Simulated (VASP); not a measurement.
# BP (P1) in VASP: further runs, part 2 of 3

VASP 6.6.1. The steps go on from the part before.

## 3. Single point, PBE

The input, INCAR:

```
ALGO = Normal
EDIFF = 1E-6
ENCUT = 500
GGA = PE
GGA_COMPAT = F
ISIF = 2
ISMEAR = 0
LASPH = T
LCHARG = T
LELF = T
LREAL = F
LVHAR = T
LWAVE = F
NBANDS = 11
NELM = 120
PREC = Accurate
SIGMA = 0.01
```

The input, KPOINTS:

```
k-points
0
Gamma
  5 5 5
```

The input, POSCAR:

```
BP
1.0
    0.0000000000      2.2690000000      2.2690000000
    2.2690000000      0.0000000000      2.2690000000
    2.2690000000      2.2690000000      0.0000000000
B P
1 1
Direct
    0.0070462467      0.0170254037     -0.0264363856
    0.2475408292      0.2440580465      0.2592264511
```

Potentials or basis: VASP PAW PBE potentials, release 64 (B, P).

Command:

```sh
> cat potpaw_PBE.64/B/POTCAR potpaw_PBE.64/P/POTCAR > POTCAR
> mpirun -np 1 vasp_std > vasp.out
```

OUTCAR:

```text
EDIFF = 1E-6
   ENCUT = 500
   GGA = PE
   ISIF = 2
   ISMEAR = 0
   LASPH = T
   LREAL = F
   NELM = 120
   PREC = Accurate

 ion  position               nearest neighbor table
   1  0.007  0.017  0.974-   2 1.87   2 1.98   2 1.99   2 2.03
   2  0.248  0.244  0.259-   1 1.87   1 1.98   1 1.99   1 2.03

  LATTYP: Found a face centered cubic cell.
 ALAT       =     4.5380000000

  Lattice vectors:

 A1 = (   0.0000000000,   2.2690000000,   2.2690000000)
 A2 = (   2.2690000000,   0.0000000000,   2.2690000000)
 A3 = (   2.2690000000,   2.2690000000,   0.0000000000)

Analysis of symmetry for initial positions (statically):
=====================================================================
 Subroutine PRICEL returns:
 Original cell was already a primitive cell.

 Routine SETGRP: Setting up the symmetry group for a
 face centered cubic supercell.

 Subroutine GETGRP returns: Found  1 space group operations
 (whereof  1 operations were pure point group operations)
 out of a pool of 48 trial point group operations.

The static configuration has the point symmetry C_1 .

Analysis of symmetry for dynamics (positions and initial velocities):
=====================================================================
 Subroutine PRICEL returns:
 Original cell was already a primitive cell.

 Routine SETGRP: Setting up the symmetry group for a
 face centered cubic supercell.

 Subroutine GETGRP returns: Found  1 space group operations
 (whereof  1 operations were pure point group operations)
 out of a pool of 48 trial point group operations.

The dynamic configuration has the point symmetry C_1 .

 Subroutine INISYM returns: Found  1 space group operations
 (whereof  1 operations are pure point group operations),
 and found     1 'primitive' translations

----------------------------------------------------------------------------------------

                                     Primitive cell

  volume of cell :      23.3633
[... 115 lines left out ...]
   LHFCALC =     F    Hartree Fock is set to
   AEXX    =    0.0000 exact exchange contribution
   IVDW    =     0    specifies the selected vdW correction
   LEPSILON=     F    determine dielectric tensor
   LRPA    =     F    only Hartree local field effects (RPA)
 non-spin polarized calculation
 Gauss-broadening in eV      SIGMA  =   0.01
  energy-cutoff  :      500.00
  volume of cell :       23.36
 maximum number of plane-waves:       609
   NGX = 11   NGY = 11   NGZ = 11

 number of electron       8.0000000 magnetization

 Free energy of the ion-electron system (eV)
  ---------------------------------------------------
  ext. energy  EPLUGINS =         0.00000000
  ---------------------------------------------------
  free energy    TOTEN  =       -12.77598558 eV

  energy without entropy =      -12.77598558  energy(sigma->0) =      -12.77598558

 E-fermi :   8.1494     XC(G=0): -10.9007

 val. band max:        8.0887354463   @ k =   0.0000   0.0000   0.0000
 cond. band min:       8.6120617892   @ k =   0.4000   0.4000   0.0000
 fundamental gap:      0.5233263428
 Fermi energy:         8.1494028001

 k-point     1 :       0.0000    0.0000    0.0000
  band No.  band energies     occupation
      1      -8.0289      2.00000
      2       6.6153      2.00000
      3       7.6843      2.00000
      4       8.0887      2.00000
      5      10.4005      0.00000
      6      10.6419      0.00000
      7      11.4261      0.00000
      8      14.7864      0.00000
      9      18.9127      0.00000
     10      19.5577      0.00000
     11      19.5685      0.00000
[... 309 lines left out ...]
 k-point    24 :       0.4000    0.0000    0.2000
  band No.  band energies     occupation
      1      -5.5225      2.00000
      2       1.2097      2.00000
      3       3.5758      2.00000
      4       4.7918      2.00000
      5      10.3769      0.00000
      6      13.1318      0.00000
      7      14.5204      0.00000
      8      15.0135      0.00000
      9      20.9521      0.00000
     10      22.4968      0.00000
     11      23.1981      0.00000

 [... further k-points ...]

------------------------ aborting loop because EDIFF is reached ----------------------------------------

  FORCE on cell =-STRESS in cart. coord.  units (eV):
  Direction    XX          YY          ZZ          XY          YZ          ZX
  --------------------------------------------------------------------------------------
  -------------------------------------------------------------------------------------
  Total        0.3658384      0.3204411      0.2891513      0.5815091     -0.3409401     -0.4922994
  in kB       25.0880175     21.9748164     19.8290664     39.8780252    -23.3805775    -33.7603078
  external PRESSURE =      22.2973001 kB  Pullay stress =       0.0000000 kB

 VOLUME and BASIS-vectors are now :
 -----------------------------------------------------------------------------
  energy-cutoff  :      500.00
  volume of cell :       23.36
      direct lattice vectors                 reciprocal lattice vectors
     0.000000000  2.269000000  2.269000000    -0.220361393  0.220361393  0.220361393
     2.269000000  0.000000000  2.269000000     0.220361393 -0.220361393  0.220361393
     2.269000000  2.269000000  0.000000000     0.220361393  0.220361393 -0.220361393

 POSITION                                       TOTAL-FORCE (eV/Angst)
 -----------------------------------------------------------------------------------
      2.24765      2.22500      0.05462         0.809964      1.271534     -1.519387
      1.14195      1.14985      1.11544        -0.809964     -1.271534      1.519387
 -----------------------------------------------------------------------------------
    total drift:                               -0.000004     -0.000008      0.000020

  FREE ENERGIE OF THE ION-ELECTRON SYSTEM (eV)
  ---------------------------------------------------
  free  energy   TOTEN  =       -12.7759855835 eV

  energy  without entropy=      -12.7759855835  energy(sigma->0) =      -12.77598558
```

stdout:

```text
POSCAR found type information on POSCAR B P
 POSCAR found :  2 types and       2 ions
 scaLAPACK will be used
 LDA part: xc-table for (Slater+PW92), standard interpolation
 POSCAR, INCAR and KPOINTS ok, starting setup
 FFT: planning ... GRIDC
 FFT: planning ... GRID_SOFT
 FFT: planning ... GRID
 WAVECAR not read
 entering main loop
```

It took 8.6 s on 1 thread of Intel Xeon 6975P-C (Granite Rapids), shared host; peak memory 0.14 GiB.

What came out:

```
Free energy            : -12.7760 eV
Pressure               : 2.2 GPa
Largest force          : 2.140 eV/Å
Band gap on the k mesh : 0.52 eV, indirect (least direct gap 2.31 eV)
```

Forces in eV/Å, atoms in the order of the input:
```
B    0.810  1.272 -1.519
P   -0.810 -1.272  1.519
```

Levels at points of the mesh, in eV from the valence-band top:
```csv
k point,band 1,band 2,band 3,band 4,band 5,band 6,band 7,band 8,band 9
"(0.00, 0.00, 0.00)",-16.12,-1.47,-0.40,0.00,2.31,2.55,3.34,6.70,10.82
```

Caveat: the k points lie up to 0.48 Å⁻¹ apart; forces of over 1 eV/Å act on the atoms, so gaps and moduli don't describe the material at rest. A k mesh can miss the band edges.

## 4. Single point, PBE

The input, INCAR:

```
SYSTEM = BP
  ALGO = Normal
  EDIFF = 1E-6
  ENCUT = 500
  GGA = PE
  GGA_COMPAT = .FALSE.
  ISIF = 2
  ISMEAR = 0
  LASPH = .TRUE.
  LCHARG = .FALSE.
  LREAL = .FALSE.
  LWAVE = .FALSE.
  NBANDS = 11
  NELM = 120
  PREC = Accurate
  SIGMA = 0.01
```

The input, KPOINTS:

```
k-points
0
G
  5 5 5
  0 0 0
```

The input, POSCAR:

```
BP
1.0
    0.0000000000      2.2690000000      2.2690000000
    2.2690000000      0.0000000000      2.2690000000
    2.2690000000      2.2690000000      0.0000000000
B P
1 1
Direct
    0.0076840695      0.0188254445     -0.0289952295
    0.2473182286      0.2434298232      0.2601195070
```

Potentials or basis: VASP PAW PBE potentials, release 64 (B, P).

Command:

```sh
> cat potpaw_PBE.64/B/POTCAR potpaw_PBE.64/P/POTCAR > POTCAR
> mpirun -np 1 vasp_std > vasp.out
```

OUTCAR:

```text
SYSTEM = BP
   EDIFF = 1E-6
   ENCUT = 500
   GGA = PE
   ISIF = 2
   ISMEAR = 0
   LASPH = .TRUE.
   LREAL = .FALSE.
   NELM = 120
   PREC = Accurate

 ion  position               nearest neighbor table
   1  0.008  0.019  0.971-   2 1.86   2 1.98   2 1.99   2 2.03
   2  0.247  0.243  0.260-   1 1.86   1 1.98   1 1.99   1 2.03

  LATTYP: Found a face centered cubic cell.
 ALAT       =     4.5380000000

  Lattice vectors:

 A1 = (   0.0000000000,   2.2690000000,   2.2690000000)
[... 521 lines left out ...]

------------------------ aborting loop because EDIFF is reached ----------------------------------------

  FORCE on cell =-STRESS in cart. coord.  units (eV):
  Direction    XX          YY          ZZ          XY          YZ          ZX
  --------------------------------------------------------------------------------------
  -------------------------------------------------------------------------------------
  Total        0.4052147      0.3494861      0.3112523      0.6472749     -0.3869098     -0.5491652
  in kB       27.7883190     23.9666321     21.3446797     44.3880322    -26.5330265    -37.6599845
  external PRESSURE =      24.3665436 kB  Pullay stress =       0.0000000 kB

 VOLUME and BASIS-vectors are now :
 -----------------------------------------------------------------------------
  energy-cutoff  :      500.00
  volume of cell :       23.36
      direct lattice vectors                 reciprocal lattice vectors
     0.000000000  2.269000000  2.269000000    -0.220361393  0.220361393  0.220361393
     2.269000000  0.000000000  2.269000000     0.220361393 -0.220361393  0.220361393
     2.269000000  2.269000000  0.000000000     0.220361393  0.220361393 -0.220361393

 POSITION                                       TOTAL-FORCE (eV/Angst)
 -----------------------------------------------------------------------------------
      2.24592      2.22064      0.06015         0.909219      1.409913     -1.681734
      1.14255      1.15138      1.11351        -0.909219     -1.409913      1.681734
 -----------------------------------------------------------------------------------
    total drift:                                0.000001     -0.000008      0.000023

  FREE ENERGIE OF THE ION-ELECTRON SYSTEM (eV)
  ---------------------------------------------------
  free  energy   TOTEN  =       -12.7541665273 eV

  energy  without entropy=      -12.7541665273  energy(sigma->0) =      -12.75416653
```

OSZICAR:

```text
N       E                     dE             d eps       ncg     rms          rms(c)
DAV:   1     0.821779429561E+01    0.82178E+01   -0.38234E+03  1386   0.629E+02
DAV:   2    -0.128693497536E+02   -0.21087E+02   -0.20149E+02  1857   0.107E+02
DAV:   3    -0.134830321356E+02   -0.61368E+00   -0.61097E+00  1783   0.155E+01
DAV:   4    -0.134855722284E+02   -0.25401E-02   -0.25398E-02  1588   0.114E+00
DAV:   5    -0.134855839516E+02   -0.11723E-04   -0.11723E-04  1741   0.796E-02    0.728E+00
DAV:   6    -0.128557369271E+02    0.62985E+00   -0.14743E+00  1581   0.521E+00    0.391E+00
DAV:   7    -0.127619329244E+02    0.93804E-01   -0.23087E-01  1689   0.242E+00    0.137E+00
DAV:   8    -0.127535886162E+02    0.83443E-02   -0.28552E-02  1668   0.961E-01    0.215E-01
DAV:   9    -0.127539353799E+02   -0.34676E-03   -0.75763E-04  1617   0.186E-01    0.138E-01
DAV:  10    -0.127541547254E+02   -0.21935E-03   -0.28407E-04  1610   0.106E-01    0.298E-02
DAV:  11    -0.127541654366E+02   -0.10711E-04   -0.12030E-05  1721   0.230E-02    0.344E-02
DAV:  12    -0.127541666688E+02   -0.12322E-05   -0.47639E-06  1554   0.109E-02    0.134E-02
DAV:  13    -0.127541665273E+02    0.14145E-06   -0.14905E-07   762   0.252E-03
   1 F= -.12754167E+02 E0= -.12754167E+02  d E =-.215420E-66
```

Run time: 9 s. Hardware: 1 thread of Intel Xeon 6975P-C (Granite Rapids), shared host; peak memory 0.14 GiB.

Results:

```yaml
Free_energy: -12.7542 eV
Pressure: 2.4 GPa
Largest_force: 2.375 eV/Å
Band_gap_on_the_k_mesh: 0.44 eV, indirect (least direct gap 2.20 eV)
```

Forces on the atoms (eV/Å):
```
B    0.909  1.410 -1.682
P   -0.909 -1.410  1.682
```

Stress tensor (GPa, compression positive):
```
 2.78  4.44 -3.77
 4.44  2.40 -2.65
-3.77 -2.65  2.13
```

Levels at points of the mesh, in eV from the valence-band top:
```
           k point  band 1  band 2  band 3  band 4  band 5  band 6  band 7  band 8  band 9
(0.00, 0.00, 0.00)  -16.19   -1.62   -0.45    0.00    2.20    2.46    3.33    6.62   10.75
```

Caveat: the k points lie up to 0.48 Å⁻¹ apart; forces of over 1 eV/Å act on the atoms, so gaps and moduli don't describe the material at rest. A k mesh can miss the band edges.

## 5. Single point, PBE

The input, INCAR:

```
PREC = Accurate ; ENCUT = 500
EDIFF = 1E-6 ; ISMEAR = 0
SIGMA = 0.01 ; LREAL = False
LASPH = True ; NELM = 120
ALGO = Normal ; ISIF = 2
LWAVE = False ; LCHARG = False
GGA = PE ; NBANDS = 11
GGA_COMPAT = False
```

The input, KPOINTS:

```
Automatic mesh
0
Gamma
  5 5 5
```

The input, POSCAR:

```
BP
1.0
    0.0000000000      2.2690000000      2.2690000000
    2.2690000000      0.0000000000      2.2690000000
    2.2690000000      2.2690000000      0.0000000000
B P
1 1
Direct
    0.0080886094      0.0201947889     -0.0307640556
    0.2471770452      0.2429519155      0.2607368429
```

Potentials or basis: VASP PAW PBE potentials, release 64 (B, P).

Command:

```sh
> cat potpaw_PBE.64/B/POTCAR potpaw_PBE.64/P/POTCAR > POTCAR
> mpirun -np 1 vasp_std > vasp.out
```

OUTCAR:

```text
PREC = Accurate
   ENCUT = 500
   EDIFF = 1E-6
   ISMEAR = 0
   LREAL = False
   LASPH = True
   NELM = 120
   ISIF = 2
   GGA = PE

 ion  position               nearest neighbor table
   1  0.008  0.020  0.969-   2 1.86   2 1.98   2 2.00   2 2.04
   2  0.247  0.243  0.261-   1 1.86   1 1.98   1 2.00   1 2.04

  LATTYP: Found a face centered cubic cell.
 ALAT       =     4.5380000000

  Lattice vectors:

 A1 = (   0.0000000000,   2.2690000000,   2.2690000000)
 A2 = (   2.2690000000,   0.0000000000,   2.2690000000)
 A3 = (   2.2690000000,   2.2690000000,   0.0000000000)

Analysis of symmetry for initial positions (statically):
=====================================================================
 Subroutine PRICEL returns:
 Original cell was already a primitive cell.

 Routine SETGRP: Setting up the symmetry group for a
 face centered cubic supercell.

 Subroutine GETGRP returns: Found  1 space group operations
 (whereof  1 operations were pure point group operations)
 out of a pool of 48 trial point group operations.

The static configuration has the point symmetry C_1 .
[... 170 lines left out ...]
      1      -8.0334      2.00000
      2       6.4813      2.00000
      3       7.7176      2.00000
      4       8.2043      2.00000
      5      10.3192      0.00000
      6      10.6035      0.00000
      7      11.5239      0.00000
      8      14.7726      0.00000
      9      18.8971      0.00000
     10      19.5539      0.00000
     11      19.5690      0.00000
[... 309 lines left out ...]
 k-point    24 :       0.4000    0.0000    0.2000
  band No.  band energies     occupation
      1      -5.5316      2.00000
      2       1.2343      2.00000
      3       3.5022      2.00000
      4       4.8308      2.00000
      5      10.3931      0.00000
      6      13.0574      0.00000
      7      14.4599      0.00000
      8      15.0726      0.00000
      9      20.9781      0.00000
     10      22.5542      0.00000
     11      23.2069      0.00000

 [... further k-points ...]

------------------------ aborting loop because EDIFF is reached ----------------------------------------

  FORCE on cell =-STRESS in cart. coord.  units (eV):
  Direction    XX          YY          ZZ          XY          YZ          ZX
  --------------------------------------------------------------------------------------
  -------------------------------------------------------------------------------------
  Total        0.4359027      0.3716599      0.3277106      0.6949034     -0.4185259     -0.5895655
  in kB       29.8928076     25.4872371     22.4733368     47.6542399    -28.7011626    -40.4305064
  external PRESSURE =      25.9511272 kB  Pullay stress =       0.0000000 kB

 VOLUME and BASIS-vectors are now :
 -----------------------------------------------------------------------------
  energy-cutoff  :      500.00
  volume of cell :       23.36
      direct lattice vectors                 reciprocal lattice vectors
     0.000000000  2.269000000  2.269000000    -0.220361393  0.220361393  0.220361393
     2.269000000  0.000000000  2.269000000     0.220361393 -0.220361393  0.220361393
     2.269000000  2.269000000  0.000000000     0.220361393  0.220361393 -0.220361393

 POSITION                                       TOTAL-FORCE (eV/Angst)
 -----------------------------------------------------------------------------------
      2.24502      2.21755      0.06418         0.975228      1.507778     -1.798714
      1.14287      1.15246      1.11210        -0.975228     -1.507778      1.798714
 -----------------------------------------------------------------------------------
    total drift:                                0.000005     -0.000009      0.000025

  FREE ENERGIE OF THE ION-ELECTRON SYSTEM (eV)
  ---------------------------------------------------
  free  energy   TOTEN  =       -12.7374753097 eV

  energy  without entropy=      -12.7374753097  energy(sigma->0) =      -12.73747531
```

OSZICAR:

```text
N       E                     dE             d eps       ncg     rms          rms(c)
DAV:   1     0.821317024755E+01    0.82132E+01   -0.38162E+03  1386   0.628E+02
DAV:   2    -0.128566237478E+02   -0.21070E+02   -0.20137E+02  1857   0.107E+02
DAV:   3    -0.134677549355E+02   -0.61113E+00   -0.60849E+00  1780   0.155E+01
DAV:   4    -0.134702746239E+02   -0.25197E-02   -0.25194E-02  1585   0.114E+00
DAV:   5    -0.134702862479E+02   -0.11624E-04   -0.11624E-04  1730   0.795E-02    0.729E+00
DAV:   6    -0.128391213883E+02    0.63116E+00   -0.14804E+00  1587   0.522E+00    0.391E+00
DAV:   7    -0.127452821390E+02    0.93839E-01   -0.23064E-01  1689   0.242E+00    0.137E+00
DAV:   8    -0.127368986920E+02    0.83834E-02   -0.28686E-02  1668   0.962E-01    0.217E-01
DAV:   9    -0.127372450299E+02   -0.34634E-03   -0.76347E-04  1605   0.187E-01    0.139E-01
DAV:  10    -0.127374636463E+02   -0.21862E-03   -0.28578E-04  1610   0.107E-01    0.300E-02
DAV:  11    -0.127374741876E+02   -0.10541E-04   -0.11881E-05  1727   0.230E-02    0.342E-02
DAV:  12    -0.127374754508E+02   -0.12632E-05   -0.47457E-06  1551   0.110E-02    0.132E-02
DAV:  13    -0.127374753097E+02    0.14108E-06   -0.15294E-07   771   0.256E-03
   1 F= -.12737475E+02 E0= -.12737475E+02  d E =-.261106E-26
```

It took 9.6 s on 1 thread of Intel Xeon 6975P-C (Granite Rapids), shared host; peak memory 0.14 GiB.

What came out:

```yaml
Free_energy: -12.7375 eV
Pressure: 2.6 GPa
Largest_force: 2.542 eV/Å
Band_gap_on_the_k_mesh: 0.38 eV, indirect (least direct gap 2.11 eV)
```

Forces on the atoms (eV/Å):
```
B    0.975  1.508 -1.799
P   -0.975 -1.508  1.799
```

Levels at points of the mesh, in eV from the valence-band top:
```
           k point  band 1  band 2  band 3  band 4  band 5  band 6  band 7  band 8  band 9
(0.00, 0.00, 0.00)  -16.24   -1.72   -0.49    0.00    2.11    2.40    3.32    6.57   10.69
```

Caveat: the k points lie up to 0.48 Å⁻¹ apart; forces of over 1 eV/Å act on the atoms, so gaps and moduli don't describe the material at rest. A k mesh can miss the band edges.

(Continued in part 3 of 3.)
